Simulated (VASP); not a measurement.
# ZnPtC6N6 (Fm-3m) in VASP: electric field gradients with PBE

Aim: the electric field gradients of ZnPtC6N6 with PBE.

All numbers are computed with VASP 6.6.1; they aren't measurements. Logs are shortened: lines on timing, memory, paths and dates and some standing lists are left out, and cuts for length are marked.

**1. The cell of the first run**

It takes space group Fm-3m (No. 225, cubic). The conventional cell has a = 10.519 Å, b = 10.519 Å, c = 10.519 Å, α = 90.00°, β = 90.00°, γ = 90.00°. Zn (site symmetry m-3m) has 6 N at 2.14 Å within 2.8 Å. Pt (site symmetry m-3m) has 6 C at 2.03 Å within 2.7 Å. C (site symmetry 4mm) has 1 N at 1.09 Å within 1.5 Å. N (site symmetry 4mm) has 1 C at 1.09 Å within 1.5 Å.

**2. Electric field gradients, PBE**

Contents of INCAR:

```
PREC     = Accurate       # precision mode
ENCUT    = 520            # plane-wave cutoff, eV
EDIFF    = 1E-8           # SCF threshold, eV
ISMEAR   = -1             # smearing method
SIGMA    = 0.05           # smearing width, eV
LREAL    = False          # projectors in reciprocal space
LASPH    = True           # aspherical terms in the spheres
NELM     = 100            # most SCF steps
ALGO     = Normal         # electronic algorithm
ISIF     = 2              # what is computed and relaxed
LWAVE    = False          # write WAVECAR
LCHARG   = False          # write CHGCAR
GGA      = PE             # functional
LEFG     = True         
NBANDS   = 51             # bands
```

Contents of KPOINTS:

```
Automatic mesh
0
Gamma
  6 6 6
```

Contents of POSCAR:

```
ZnPtC6N6
1.0
    0.0000000000      5.2593000000      5.2593000000
    5.2593000000      0.0000000000      5.2593000000
    5.2593000000      5.2593000000      0.0000000000
Zn Pt C N
1 1 6 6
Direct
    0.5000000000      0.5000000000      0.5000000000
    0.0000000000      0.0000000000      0.0000000000
    0.1931000000      0.1931000000      0.8069000000
    0.8069000000      0.8069000000      0.1931000000
    0.8069000000      0.1931000000      0.1931000000
    0.1931000000      0.8069000000      0.8069000000
    0.1931000000      0.8069000000      0.1931000000
    0.8069000000      0.1931000000      0.8069000000
    0.2967000000      0.2967000000      0.7033000000
    0.7033000000      0.7033000000      0.2967000000
    0.7033000000      0.2967000000      0.2967000000
    0.2967000000      0.7033000000      0.7033000000
    0.2967000000      0.7033000000      0.2967000000
    0.7033000000      0.2967000000      0.7033000000
```

Potentials or basis: VASP PAW PBE potentials, release 64 (Zn, Pt, C, N).

Run with:

```bash
cat potpaw_PBE.64/Zn/POTCAR potpaw_PBE.64/Pt/POTCAR potpaw_PBE.64/C/POTCAR potpaw_PBE.64/N/POTCAR > POTCAR
mpirun -np 1 vasp_std > vasp.out
```

OUTCAR:

```text
PREC = Accurate
   ENCUT = 520
   EDIFF = 1E-8
   ISMEAR = -1
   LREAL = False
   LASPH = True
   NELM = 100
   ISIF = 2
   GGA = PE

 ion  position               nearest neighbor table
   1  0.500  0.500  0.500-   9 2.14  10 2.14  11 2.14  12 2.14  13 2.14  14 2.14
   2  0.000  0.000  0.000-   3 2.03   4 2.03   5 2.03   6 2.03   7 2.03   8 2.03
   3  0.193  0.193  0.807-   9 1.09   2 2.03
   4  0.807  0.807  0.193-  10 1.09   2 2.03
   5  0.807  0.193  0.193-  11 1.09   2 2.03
   6  0.193  0.807  0.807-  12 1.09   2 2.03
   7  0.193  0.807  0.193-  13 1.09   2 2.03
   8  0.807  0.193  0.807-  14 1.09   2 2.03
   9  0.297  0.297  0.703-   3 1.09   1 2.14
  10  0.703  0.703  0.297-   4 1.09   1 2.14
  11  0.703  0.297  0.297-   5 1.09   1 2.14
  12  0.297  0.703  0.703-   6 1.09   1 2.14
  13  0.297  0.703  0.297-   7 1.09   1 2.14
  14  0.703  0.297  0.703-   8 1.09   1 2.14

  LATTYP: Found a face centered cubic cell.
 ALAT       =    10.5186000000

  Lattice vectors:

 A1 = (   0.0000000000,   5.2593000000,   5.2593000000)
 A2 = (   5.2593000000,   0.0000000000,   5.2593000000)
 A3 = (   5.2593000000,   5.2593000000,   0.0000000000)

Analysis of symmetry for initial positions (statically):
=====================================================================
 Subroutine PRICEL returns:
 Original cell was already a primitive cell.

 Routine SETGRP: Setting up the symmetry group for a
 face centered cubic supercell.

 Subroutine GETGRP returns: Found 48 space group operations
 (whereof 48 operations were pure point group operations)
 out of a pool of 48 trial point group operations.

The static configuration has the point symmetry O_h .

Analysis of symmetry for dynamics (positions and initial velocities):
=====================================================================
 Subroutine PRICEL returns:
 Original cell was already a primitive cell.

 Routine SETGRP: Setting up the symmetry group for a
 face centered cubic supercell.

 Subroutine GETGRP returns: Found 48 space group operations
 (whereof 48 operations were pure point group operations)
 out of a pool of 48 trial point group operations.

The dynamic configuration has the point symmetry O_h .

[... 1036 lines left out ...]
 -----------------------------------------------------------------------------------
      5.25930      5.25930      5.25930        -0.000000      0.000000      0.000000
      0.00000      0.00000      0.00000        -0.000000     -0.000000     -0.000000
      5.25930      5.25930      2.03114        -0.000000      0.000000    -11.245077
      5.25930      5.25930      8.48746        -0.000000      0.000000     11.245077
      2.03114      5.25930      5.25930       -11.245077      0.000000      0.000000
      8.48746      5.25930      5.25930        11.245077      0.000000      0.000000
      5.25930      2.03114      5.25930        -0.000000    -11.245077      0.000000
      5.25930      8.48746      5.25930        -0.000000     11.245077      0.000000
      5.25930      5.25930      3.12087        -0.000000      0.000000     10.853449
      5.25930      5.25930      7.39773        -0.000000      0.000000    -10.853449
      3.12087      5.25930      5.25930        10.853449      0.000000      0.000000
      7.39773      5.25930      5.25930       -10.853449      0.000000      0.000000
      5.25930      3.12087      5.25930        -0.000000     10.853449      0.000000
      5.25930      7.39773      5.25930        -0.000000    -10.853449      0.000000
 -----------------------------------------------------------------------------------
    total drift:                               -0.000000     -0.000000      0.000000

  FREE ENERGIE OF THE ION-ELECTRON SYSTEM (eV)
  ---------------------------------------------------
  free  energy   TOTEN  =      -106.0012785447 eV

  energy  without entropy=     -106.0012785447  energy(sigma->0) =     -106.00127854

 Electric field gradients (V/A^2)
---------------------------------------------------------------------
 ion       V_xx      V_yy      V_zz      V_xy      V_xz      V_yz
---------------------------------------------------------------------
   1      -0.000     0.000    -0.000     0.004     0.004     0.004
   2      -0.000    -0.000     0.000     0.000     0.000     0.000
   3      26.672    26.672   -53.344    -0.000     0.000     0.000
   4      26.672    26.672   -53.344    -0.000     0.000     0.000
   5     -53.344    26.672    26.672     0.000     0.000    -0.000
   6     -53.344    26.672    26.672     0.000     0.000    -0.000
   7      26.672   -53.344    26.672     0.000    -0.000     0.000
   8      26.672   -53.344    26.672     0.000    -0.000     0.000
   9      43.704    43.704   -87.408     0.000     0.001     0.001
  10      43.704    43.704   -87.408     0.000     0.001     0.001
  11     -87.408    43.704    43.704     0.001     0.001     0.000
  12     -87.408    43.704    43.704     0.001     0.001     0.000
  13      43.704   -87.408    43.704     0.001     0.000     0.001
  14      43.704   -87.408    43.704     0.001     0.000     0.001
---------------------------------------------------------------------

 Electric field gradients after diagonalization (V/A^2)
 (convention: |V_zz| > |V_xx| > |V_yy|)
----------------------------------------------------------------------
 ion       V_xx      V_yy      V_zz     asymmetry (V_yy - V_xx)/ V_zz
----------------------------------------------------------------------
   1      -0.004    -0.004     0.009       0.000
   2      -0.000    -0.000     0.000       0.000
   3      26.673    26.672   -53.344       0.000
   4      26.673    26.672   -53.344       0.000
   5      26.673    26.672   -53.344       0.000
   6      26.673    26.672   -53.344       0.000
   7      26.673    26.672   -53.344       0.000
   8      26.673    26.672   -53.344       0.000
   9      43.704    43.704   -87.408       0.000
  10      43.704    43.704   -87.408       0.000
  11      43.704    43.704   -87.408       0.000
  12      43.704    43.704   -87.408       0.000
  13      43.704    43.704   -87.408       0.000
  14      43.704    43.704   -87.408       0.000
----------------------------------------------------------------------

           NMR quadrupolar parameters

 Cq : quadrupolar parameter    Cq=e*Q*V_zz/h
 eta: asymmetry parameters     (V_yy - V_xx)/ V_zz
 Q  : nuclear electric quadrupole moment in mb (millibarn)
----------------------------------------------------------------------
 ion       Cq(MHz)       eta       Q (mb)
----------------------------------------------------------------------
   1       0.000       0.000       1.000
   2       0.000       0.000       1.000
   3      -0.129       0.000       1.000
   4      -0.129       0.000       1.000
   5      -0.129       0.000       1.000
   6      -0.129       0.000       1.000
   7      -0.129       0.000       1.000
   8      -0.129       0.000       1.000
   9      -0.211       0.000       1.000
  10      -0.211       0.000       1.000
  11      -0.211       0.000       1.000
  12      -0.211       0.000       1.000
  13      -0.211       0.000       1.000
  14      -0.211       0.000       1.000
----------------------------------------------------------------------
```

OSZICAR:

```text
N       E                     dE             d eps       ncg     rms          rms(c)
DAV:   1     0.610143921626E+03    0.61014E+03   -0.34582E+04  1632   0.135E+03
DAV:   2    -0.416291869769E+02   -0.65177E+03   -0.62438E+03  1995   0.332E+02
DAV:   3    -0.124559652273E+03   -0.82930E+02   -0.82083E+02  1917   0.131E+02
[... 12 lines left out ...]
DAV:  16    -0.106001278350E+03    0.17733E-04   -0.64946E-06  2065   0.427E-02    0.218E-03
DAV:  17    -0.106001278490E+03   -0.13990E-06   -0.26317E-06  2101   0.806E-03    0.115E-03
DAV:  18    -0.106001278520E+03   -0.29774E-07   -0.14344E-07  1924   0.553E-03    0.465E-04
DAV:  19    -0.106001278551E+03   -0.31315E-07   -0.29843E-08  1714   0.119E-03    0.284E-04
DAV:  20    -0.106001278541E+03    0.10320E-07   -0.10257E-08  1431   0.191E-03    0.100E-04
DAV:  21    -0.106001278545E+03   -0.36825E-08   -0.13811E-09  1141   0.366E-04
   1 F= -.10600128E+03 E0= -.10600128E+03  d E =-.517059E-10
```

stdout:

```text
POSCAR found type information on POSCAR ZnPtC N
 POSCAR found :  4 types and      14 ions
 scaLAPACK will be used
 LDA part: xc-table for (Slater+PW92), standard interpolation
 POSCAR, INCAR and KPOINTS ok, starting setup
 FFT: planning ... GRIDC
 FFT: planning ... GRID_SOFT
 FFT: planning ... GRID
 WAVECAR not read
 entering main loop
ion   1

ion   2

ion   3

ion   4

ion   5

ion   6

ion   7

ion   8

ion   9

ion  10

ion  11

ion  12

ion  13

ion  14
```

Run time: 7.2 min. Hardware: 1 thread of Intel Xeon Platinum 8259CL at 2.50GHz (Skylake/Cascade Lake), shared host; peak memory 0.57 GiB.

What came out:

* Free energy: -106.0013 eV
* Pressure: 12.7 GPa
* Largest force: 11.245 eV/Å
* Band gap on the k mesh: 5.08 eV (least direct gap 5.20 eV)
* Largest electric field gradient by atom: Zn +0.0; Pt -0.0; C -53.3; N -87.4 V/Å²

Forces on the atoms (eV/Å):
```
Zn    0.000   0.000   0.000
Pt    0.000   0.000   0.000
C     0.000   0.000 -11.245
C     0.000   0.000  11.245
C   -11.245   0.000   0.000
C    11.245   0.000   0.000
C     0.000 -11.245   0.000
C     0.000  11.245   0.000
N     0.000   0.000  10.853
N     0.000   0.000 -10.853
N    10.853   0.000   0.000
N   -10.853   0.000   0.000
N     0.000  10.853   0.000
N     0.000 -10.853   0.000
```

Electric field gradients, principal values (V/Å²):
| atom | least | middle | greatest (by size) |
| --- | --- | --- | --- |
| 1 Zn | -0.004 | -0.004 | 0.009 |
| 2 Pt | 0.000 | 0.000 | 0.000 |
| 3 C | 26.672 | 26.673 | -53.344 |
| 4 C | 26.672 | 26.673 | -53.344 |
| 5 C | 26.672 | 26.673 | -53.344 |
| 6 C | 26.672 | 26.673 | -53.344 |
| 7 C | 26.672 | 26.673 | -53.344 |
| 8 C | 26.672 | 26.673 | -53.344 |
| 9 N | 43.704 | 43.704 | -87.408 |
| 10 N | 43.704 | 43.704 | -87.408 |
| 11 N | 43.704 | 43.704 | -87.408 |
| 12 N | 43.704 | 43.704 | -87.408 |
| 13 N | 43.704 | 43.704 | -87.408 |
| 14 N | 43.704 | 43.704 | -87.408 |

Caveat: the cell stands under pressure; without QUAD_EFG the Cq values of the log hold for a quadrupole moment of 1 mb, not for the nuclei; spin-orbit coupling is left out, which moves the levels of the heavy elements; forces of over 1 eV/Å act on the atoms, so gaps and moduli don't describe the material at rest. A k mesh can miss the band edges.
